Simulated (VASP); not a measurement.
# Rh in VASP: notebook

Runs on Rh. Level: PBE. Tasks: single point.

All numbers are computed with VASP 6.6.1; they aren't measurements. Logs are shortened: lines on timing, memory, paths and dates and some standing lists are left out, and cuts for length are marked.

## 1. The cell of the first run

The structure is cubic, space group Fm-3m (No. 225). The conventional cell has a = 3.926 Å, b = 3.926 Å, c = 3.926 Å, α = 90.00°, β = 90.00°, γ = 90.00°. Rh (site symmetry m-3m) has 12 Rh at 2.78 Å within 3.7 Å.

## 2. Single point, PBE (strain +0.025 along x and y, +0.025 along z)

Input file INCAR:

```
SYSTEM = Rh
PREC     = Accurate       ! precision mode
ENCUT    = 520            ! plane-wave cutoff, eV
EDIFF    = 1E-6           ! SCF threshold, eV
ISMEAR   = 0              ! smearing method
SIGMA    = 0.15           ! smearing width, eV
LREAL    = .FALSE.        ! projectors in reciprocal space
LASPH    = .TRUE.         ! aspherical terms in the spheres
NELM     = 60             ! most SCF steps
ALGO     = Normal         ! electronic algorithm
ISIF     = 2              ! what is computed and relaxed
LWAVE    = .FALSE.        ! write WAVECAR
LCHARG   = .FALSE.        ! write CHGCAR
GGA      = PE             ! functional
NBANDS   = 14             ! bands
```

Input file KPOINTS:

```
regular mesh
0
G
  26 26 26
  0 0 0
```

Input file POSCAR:

```
Rh
1.0
    0.0000000000      1.9628395472      1.9628395472
    1.9628395472      0.0000000000      1.9628395472
    1.9628395472      1.9628395472      0.0000000000
Rh
1
Direct
    0.0000000000      0.0000000000      0.0000000000
```

Potentials or basis: VASP PAW PBE potentials, release 64 (Rh_pv).

Launch:

```console
> cat potpaw_PBE.64/Rh_pv/POTCAR > POTCAR
> mpirun -np 1 vasp_std > vasp.out
```

OUTCAR:

```text
SYSTEM = Rh
   PREC = Accurate
   ENCUT = 520
   EDIFF = 1E-6
   ISMEAR = 0
   LREAL = .FALSE.
   LASPH = .TRUE.
   NELM = 60
   ISIF = 2
   GGA = PE

 ion  position               nearest neighbor table
   1  0.000  0.000  0.000-

  LATTYP: Found a face centered cubic cell.
 ALAT       =     3.9256790944

  Lattice vectors:

 A1 = (   0.0000000000,   1.9628395472,   1.9628395472)
 A2 = (   1.9628395472,   0.0000000000,   1.9628395472)
 A3 = (   1.9628395472,   1.9628395472,   0.0000000000)

Analysis of symmetry for initial positions (statically):
=====================================================================
 Subroutine PRICEL returns:
 Original cell was already a primitive cell.

 Routine SETGRP: Setting up the symmetry group for a
 face centered cubic supercell.

 Subroutine GETGRP returns: Found 48 space group operations
 (whereof 48 operations were pure point group operations)
 out of a pool of 48 trial point group operations.

The static configuration has the point symmetry O_h .

Analysis of symmetry for dynamics (positions and initial velocities):
=====================================================================
 Subroutine PRICEL returns:
 Original cell was already a primitive cell.

 Routine SETGRP: Setting up the symmetry group for a
 face centered cubic supercell.

 Subroutine GETGRP returns: Found 48 space group operations
 (whereof 48 operations were pure point group operations)
 out of a pool of 48 trial point group operations.

The dynamic configuration has the point symmetry O_h .

 Subroutine INISYM returns: Found 48 space group operations
 (whereof 48 operations are pure point group operations),
 and found     1 'primitive' translations

----------------------------------------------------------------------------------------

                                     Primitive cell

  volume of cell :      15.1246

  direct lattice vectors                    reciprocal lattice vectors
     0.000000000  1.962839547  1.962839547    -0.254732997  0.254732997  0.254732997
     1.962839547  0.000000000  1.962839547     0.254732997 -0.254732997  0.254732997
     1.962839547  1.962839547  0.000000000     0.254732997  0.254732997 -0.254732997

  length of vectors
     2.775874308  2.775874308  2.775874308     0.441210493  0.441210493  0.441210493

  position of ions in fractional coordinates (direct lattice)
     0.000000000  0.000000000  0.000000000

  ion indices of the primitive-cell ions
   primitive index   ion index
                 1           1

----------------------------------------------------------------------------------------

 KPOINTS: regular mesh

Automatic generation of k-mesh.
 Grid dimensions read from file:
 generate k-points for:   26   26   26

 Generating k-lattice:

  Cartesian coordinates                     Fractional coordinates (reciprocal lattice)
    -0.009797423  0.009797423  0.009797423     0.038461538  0.000000000  0.000000000
     0.009797423 -0.009797423  0.009797423     0.000000000  0.038461538  0.000000000
     0.009797423  0.009797423 -0.009797423     0.000000000  0.000000000  0.038461538

  Length of vectors
     0.016969634  0.016969634  0.016969634

  Shift w.r.t. Gamma in fractional coordinates (k-lattice)
     0.000000000  0.000000000  0.000000000

 Subroutine IBZKPT returns following result:
 ===========================================

 Found    511 irreducible k-points:

 Following reciprocal coordinates:
            Coordinates               Weight
  0.000000  0.000000  0.000000      1.000000
  0.038462  0.000000  0.000000      8.000000
  0.076923  0.000000  0.000000      8.000000
  0.115385  0.000000  0.000000      8.000000
  0.153846  0.000000  0.000000      8.000000
  0.192308  0.000000  0.000000      8.000000
[... 16 lines left out ...]
  0.346154  0.038462  0.000000     24.000000
  0.384615  0.038462  0.000000     24.000000
 [... further k-points ...]
   k-points           NKPTS =    511   k-points in BZ     NKDIM =    511   number of bands    NBANDS=     14
   number of dos      NEDOS =    301   number of ions     NIONS =      1
   total plane-waves  NPLWV =  13824
   dimension x,y,z NGX =    24 NGY =   24 NGZ =   24
   dimension x,y,z NGXF=    48 NGYF=   48 NGZF=   48
   ions per type =               1
   NGX,Y,Z   is equivalent  to a cutoff of  14.37, 14.37, 14.37 a.u.
   NGXF,Y,Z  is equivalent  to a cutoff of  28.75, 28.75, 28.75 a.u.
 SYSTEM =  Rh
   PREC   = accura    normal or accurate (medium, high low for compatibility)
   ISTART =      0    job   : 0-new  1-cont  2-samecut
   ICHARG =      2    charge: 1-file 2-atom 10-const
   ISPIN  =      1    spin polarized calculation?
   LNONCOLLINEAR =      F non collinear calculations
   LSORBIT =      F    spin-orbit coupling
   LASPH  =      T    aspherical Exc in radial PAW
   ENCUT  =  520.0 eV  38.22 Ry    6.18 a.u.   5.16  5.16  5.16*2*pi/ulx,y,z
   NELM   =     60;   NELMIN=  2; NELMDL= -5     # of ELM steps
   EDIFF  = 0.1E-05   stopping-criterion for ELM
   LREAL  =      F    real-space projection
   EDIFFG = 0.1E-04   stopping-criterion for IOM
   NSW    =      0    number of steps for IOM
   IBRION =     -1    ionic relax: 0-MD 1-quasi-New 2-CG
   NFREE  =      0    steps in history (QN), initial steepest desc. (CG)
   ISIF   =      2    stress and relaxation
   ISYM   =      2    0-nonsym 1-usesym 2-fastsym
   POTIM  = 0.5000    time-step for ionic-motion
   TEBEG  =    0.0;   TEEND  =   0.0 temperature during run
   PSTRESS=    0.0 pullay stress
   NELECT =      15.0000    total number of electrons
   NUPDOWN=      -1.0000    fix difference up-down
   EMIN   =  10.00;   EMAX   =-10.00  energy-range for DOS
   EFERMI =   0.00;   METHOD = LEGACY
   ISMEAR =     0;   SIGMA  =   0.15  broadening in eV -4-tet -1-fermi 0-gaus
   EFERMI_NEDOS =   21; number of points for ismear=-14 and -15
   IALGO  =     38    algorithm
   IMIX   =      4    mixing-type and parameters
     AMIX     =   0.40;   BMIX     =  1.00
     AMIX_MAG =   1.60;   BMIX_MAG =  1.00
  volume/ion in A,a.u.               =      15.12       102.07
  Fermi-wavevector in a.u.,A,eV,Ry     =   1.632590  3.085148 36.264288  2.665350
  Thomas-Fermi vector in A             =   2.724535
   LORBIT       =      0    0 simple, 1 ext, 2 COOP (PROOUT), +10 PAW based schemes
   GGA     = PE    functional components
   LHFCALC =     F    Hartree Fock is set to
   AEXX    =    0.0000 exact exchange contribution
   IVDW    =     0    specifies the selected vdW correction
   LEPSILON=     F    determine dielectric tensor
   LRPA    =     F    only Hartree local field effects (RPA)
 non-spin polarized calculation
 Gauss-broadening in eV      SIGMA  =   0.15
  energy-cutoff  :      520.00
  volume of cell :       15.12
 maximum number of plane-waves:       419
 NGX is ok and might be reduce to    24

 number of electron      15.0000002 magnetization

 Free energy of the ion-electron system (eV)
  ---------------------------------------------------
  ext. energy  EPLUGINS =         0.00000000
  ---------------------------------------------------
  free energy    TOTEN  =        -7.21033086 eV

  energy without entropy =       -7.19285088  energy(sigma->0) =       -7.20159087

 E-fermi :  10.2325     XC(G=0): -13.4244

 val. band max:       10.2324255293   @ k =   0.3077   0.3077   0.0000
 cond. band min:      10.2330287188   @ k =   0.3462   0.3462   0.0000
 fundamental gap:      0.0006031895
 Fermi energy:        10.2324586677

 k-point     1 :       0.0000    0.0000    0.0000
  band No.  band energies     occupation
      1     -35.9786      2.00000
      2     -35.9786      2.00000
      3     -35.9786      2.00000
      4       2.9668      2.00000
      5       7.5840      2.00000
      6       7.5840      2.00000
      7       7.5840      2.00000
      8       9.3755      2.00000
      9       9.3755      2.00000
     10      26.2535      0.00000
     11      31.0517      0.00000
     12      31.1825      0.00000
     13      31.1825      0.00000
     14      31.1825      0.00000

 k-point     2 :       0.0385    0.0000    0.0000
  band No.  band energies     occupation
      1     -35.9864      2.00000
      2     -35.9797      2.00000
      3     -35.9797      2.00000
      4       3.0216      2.00000
      5       7.5611      2.00000
      6       7.6047      2.00000
      7       7.6047      2.00000
      8       9.3643      2.00000
      9       9.3643      2.00000
     10      26.3257      0.00000
     11      30.8240      0.00000
     12      31.0535      0.00000
     13      31.2557      0.00000
     14      31.2557      0.00000

 k-point     3 :       0.0769    0.0000    0.0000
  band No.  band energies     occupation
      1     -36.0094      2.00000
      2     -35.9829      2.00000
      3     -35.9829      2.00000
      4       3.1834      2.00000
      5       7.4975      2.00000
      6       7.6634      2.00000
      7       7.6634      2.00000
      8       9.3352      2.00000
      9       9.3352      2.00000
     10      26.5282      0.00000
     11      29.9747      0.00000
     12      31.0532      0.00000
     13      31.4713      0.00000
     14      31.4713      0.00000
[... 324 lines left out ...]
 k-point    23 :       0.3462    0.0385    0.0000
  band No.  band energies     occupation
      1     -36.3728      2.00000
      2     -36.0406      2.00000
      3     -36.0340      2.00000
      4       5.0111      2.00000
      5       7.7141      2.00000
      6       7.7938      2.00000
      7       8.3769      2.00000
      8      10.0417      1.92794
      9      10.1765      1.40230
     10      21.8106      0.00000
     11      26.7782      0.00000
     12      31.0523      0.00000
     13      31.7390      0.00000
     14      32.8957      0.00000

 k-point    24 :       0.3846    0.0385    0.0000
  band No.  band energies     occupation
      1     -36.4218      2.00000
      2     -36.0468      2.00000
      3     -36.0421      2.00000
      4       5.0014      2.00000
      5       7.6282      2.00000
      6       7.7125      2.00000
      7       9.0200      2.00000
      8      10.3966      0.12179
      9      10.4135      0.08792
     10      20.5389      0.00000
     11      26.3975      0.00000
     12      31.0521      0.00000
     13      31.2331      0.00000
     14      32.0507      0.00000

 [... further k-points ...]
[... 5 lines left out ...]
  --------------------------------------------------------------------------------------
  -------------------------------------------------------------------------------------
  Total       -1.4678216     -1.4678216     -1.4678216      0.0000000      0.0000000     -0.0000000
  in kB     -155.4889284   -155.4889284   -155.4889284      0.0000000      0.0000000     -0.0000000
  external PRESSURE =    -155.4889284 kB  Pullay stress =       0.0000000 kB

 VOLUME and BASIS-vectors are now :
 -----------------------------------------------------------------------------
  energy-cutoff  :      520.00
  volume of cell :       15.12
      direct lattice vectors                 reciprocal lattice vectors
     0.000000000  1.962839547  1.962839547    -0.254732997  0.254732997  0.254732997
     1.962839547  0.000000000  1.962839547     0.254732997 -0.254732997  0.254732997
     1.962839547  1.962839547  0.000000000     0.254732997  0.254732997 -0.254732997

 POSITION                                       TOTAL-FORCE (eV/Angst)
 -----------------------------------------------------------------------------------
      0.00000      0.00000      0.00000        -0.000000      0.000000      0.000000
 -----------------------------------------------------------------------------------
    total drift:                               -0.000000      0.000000     -0.000000

  FREE ENERGIE OF THE ION-ELECTRON SYSTEM (eV)
  ---------------------------------------------------
  free  energy   TOTEN  =        -7.2103308568 eV

  energy  without entropy=       -7.1928508827  energy(sigma->0) =       -7.20159087
```

It took 2.2 min on 1 thread of Intel Xeon 8259CL, shared host; peak memory 0.22 GiB.

Results:

```yaml
Free_energy: -7.2103 eV
Pressure: -15.5 GPa
Band_gap_on_the_k_mesh: zero (an odd number of electrons rules out a gap without spin polarisation)
```

Caveat: the cell differs from its parent crystal (strain +0.025 along x and y, +0.025 along z); the cell stands under tension.

## 3. Single point, PBE (strain +0.050 along x and y, +0.050 along z)

Input file INCAR:

```
PREC = Accurate
ENCUT = 520
EDIFF = 1E-7
ISMEAR = 0
SIGMA = 0.15
LREAL = F
LASPH = T
NELM = 80
ALGO = Normal
ISIF = 2
LWAVE = F
LCHARG = F
GGA = PE
NBANDS = 14
```

Input file KPOINTS:

```
Automatic mesh
0
Gamma
  26 26 26
```

Input file POSCAR:

```
Rh
1.0
    0.0000000000      2.0107136825      2.0107136825
    2.0107136825      0.0000000000      2.0107136825
    2.0107136825      2.0107136825      0.0000000000
Rh
1
Direct
    0.0000000000      0.0000000000      0.0000000000
```

Potentials or basis: VASP PAW PBE potentials, release 64 (Rh_pv).

Launch:

```console
> cat potpaw_PBE.64/Rh_pv/POTCAR > POTCAR
> mpirun -np 1 vasp_std > vasp.out
```

Run time: 2.6 min. Hardware: 1 thread of Intel Xeon 8259CL, shared host; peak memory 0.23 GiB.

It converged, with:

| Property | Result |
| --- | --- |
| Free energy | -7.0628 eV |
| Pressure | -25.4 GPa |
| Band gap on the k mesh | zero (an odd number of electrons rules out a gap without spin polarisation) |

Levels at points of the mesh, in eV from the Fermi level:
```csv
k point,band 5,band 6,band 7,band 8,band 9,band 10
"(0.00, 0.00, 0.00)",-2.36,-2.36,-2.36,-0.77,-0.77,15.98
"(0.50, 0.00, 0.00)",-2.41,-2.41,0.42,0.42,0.96,7.09
"(0.50, 0.50, 0.00)",-4.59,0.39,0.73,0.73,3.12,10.32
```

Caveat: the cell differs from its parent crystal (strain +0.050 along x and y, +0.050 along z); the cell stands under tension.

## 4. Single point, PBE (strain -0.050 along x and y, -0.025 along z)

Input file INCAR:

```
  ALGO = Fast
  EDIFF = 1E-7
  ENCUT = 520
  GGA = PE
  ISIF = 2
  ISMEAR = 0
  LASPH = T
  LCHARG = F
  LREAL = F
  LWAVE = F
  NBANDS = 14
  NELM = 100
  PREC = Accurate
  SIGMA = 0.15
```

Input file KPOINTS:

```
k-points
0
Gamma
  26 26 26
```

Input file POSCAR:

```
Rh
1.0
    0.0000000000      1.8192171413      1.8670912766
    1.8192171413      0.0000000000      1.8670912766
    1.8192171413      1.8192171413      0.0000000000
Rh
1
Direct
    0.0000000000      0.0000000000      0.0000000000
```

Launch:

```console
> cat potpaw_PBE.64/Rh_pv/POTCAR > POTCAR
> mpirun -np 1 vasp_std > vasp.out
```

Wall time 7.6 min (1 thread of Intel Xeon 8259CL, shared host); peak memory 0.31 GiB.

It converged, with:

| Property | Result |
| --- | --- |
| Free energy | -7.0461 eV |
| Pressure | 46.0 GPa |
| Band gap on the k mesh | zero (an odd number of electrons rules out a gap without spin polarisation) |

Stress tensor (GPa, compression positive):
```
48.96  0.00  0.00
 0.00 48.96  0.00
 0.00  0.00 40.10
```

Levels at points of the mesh, in eV from the Fermi level:
| k point | band 3 | band 4 | band 5 | band 6 | band 7 | band 8 | band 9 | band 10 | band 11 | band 12 |
| --- | --- | --- | --- | --- | --- | --- | --- | --- | --- | --- |
| (0.00, 0.00, 0.00) | -46.55 | -8.75 | -3.84 | -3.51 | -3.51 | -1.36 | -0.96 | 15.87 | 20.23 | 21.34 |
| (0.50, 0.00, 0.00) | -46.68 | -7.06 | -3.89 | -3.56 | 0.62 | 0.65 | 0.78 | 9.84 | 15.41 | 20.23 |
| (0.50, 0.50, 0.00) | -46.91 | -7.38 | -6.96 | 0.69 | 1.18 | 1.18 | 3.05 | 13.22 | 14.30 | 14.30 |
| (0.50, 0.00, 0.50) | -46.94 | -7.40 | -6.98 | 0.65 | 1.06 | 1.36 | 3.65 | 13.62 | 13.98 | 14.01 |

Caveat: the cell differs from its parent crystal (strain -0.050 along x and y, -0.025 along z); the stress differs along the axes, from 40 to 49 GPa.

## 5. Single point, PBE (strain -0.050 along x and y, +0.000 along z)

Input file INCAR:

```
SYSTEM = Rh
PREC     = Accurate       ! precision mode
ENCUT    = 520            ! plane-wave cutoff, eV
EDIFF    = 1E-6           ! SCF threshold, eV
ISMEAR   = 0              ! smearing method
SIGMA    = 0.15           ! smearing width, eV
LREAL    = .FALSE.        ! projectors in reciprocal space
LASPH    = .TRUE.         ! aspherical terms in the spheres
NELM     = 80             ! most SCF steps
ALGO     = Fast           ! electronic algorithm
ISIF     = 2              ! what is computed and relaxed
LWAVE    = .FALSE.        ! write WAVECAR
LCHARG   = .FALSE.        ! write CHGCAR
GGA      = PE             ! functional
NBANDS   = 14             ! bands
```

Input file KPOINTS:

```
Automatic mesh
0
G
  26 26 26
  0 0 0
```

Input file POSCAR:

```
Rh
1.0
    0.0000000000      1.8192171413      1.9149654119
    1.8192171413      0.0000000000      1.9149654119
    1.8192171413      1.8192171413      0.0000000000
Rh
1
Direct
    0.0000000000      0.0000000000      0.0000000000
```

Launch:

```console
> cat potpaw_PBE.64/Rh_pv/POTCAR > POTCAR
> mpirun -np 1 vasp_std > vasp.out
```

Run time: 6.3 min. Hardware: 1 thread of Intel Xeon 8259CL, shared host; peak memory 0.31 GiB.

It converged, with:

```
Free energy            : -7.1094 eV
Pressure               : 34.9 GPa
Band gap on the k mesh : zero (an odd number of electrons rules out a gap without spin polarisation)
```

Stress tensor (GPa, compression positive):
```
40.43  0.00  0.00
 0.00 40.43  0.00
 0.00  0.00 23.92
```

Levels at points of the mesh, in eV from the Fermi level:
| k point | band 3 | band 4 | band 5 | band 6 | band 7 | band 8 | band 9 | band 10 | band 11 | band 12 |
| --- | --- | --- | --- | --- | --- | --- | --- | --- | --- | --- |
| (0.00, 0.00, 0.00) | -46.50 | -8.56 | -3.89 | -3.25 | -3.25 | -1.52 | -0.73 | 15.96 | 20.31 | 20.71 |
| (0.50, 0.00, 0.00) | -46.59 | -6.82 | -3.89 | -3.26 | 0.52 | 0.67 | 0.82 | 9.56 | 15.41 | 20.31 |
| (0.50, 0.50, 0.00) | -46.80 | -7.09 | -6.69 | 0.69 | 1.11 | 1.11 | 2.64 | 12.39 | 14.47 | 14.47 |
| (0.50, 0.00, 0.50) | -46.85 | -7.13 | -6.71 | 0.59 | 0.87 | 1.45 | 3.80 | 13.18 | 13.88 | 13.88 |

Caveat: the cell differs from its parent crystal (strain -0.050 along x and y, +0.000 along z); the stress differs along the axes, from 24 to 40 GPa.

## 6. The runs side by side

| cell | gap on the mesh (eV) | pressure (GPa) |
| --- | --- | --- |
| a = 2.776 Å, angles 60.0°, 1 atom | none | -15.5 |
| a = 2.844 Å, angles 60.0°, 1 atom | none | -25.4 |
| a = 2.607, b = 2.607, c = 2.573 Å, angles 60.4, 60.4, 59.1°, 1 atom | none | 46.0 |
| a = 2.641, b = 2.641, c = 2.573 Å, angles 60.9, 60.9, 58.3°, 1 atom | none | 34.9 |

Alike in all rows: task single point; level PBE; potentials or basis VASP PAW PBE potentials, release 64 (Rh_pv); no spin polarisation; k mesh 26 × 26 × 26; cutoff (eV) 520; smearing gaussian 0.15 eV.

Caveats: the cell stands under tension (at least some runs); the stress differs along the axes, from 40 to 49 GPa (at least some runs); the stress differs along the axes, from 24 to 40 GPa (at least some runs).

Total energies depend on the potentials used, so only differences within one code and one set of settings carry meaning.
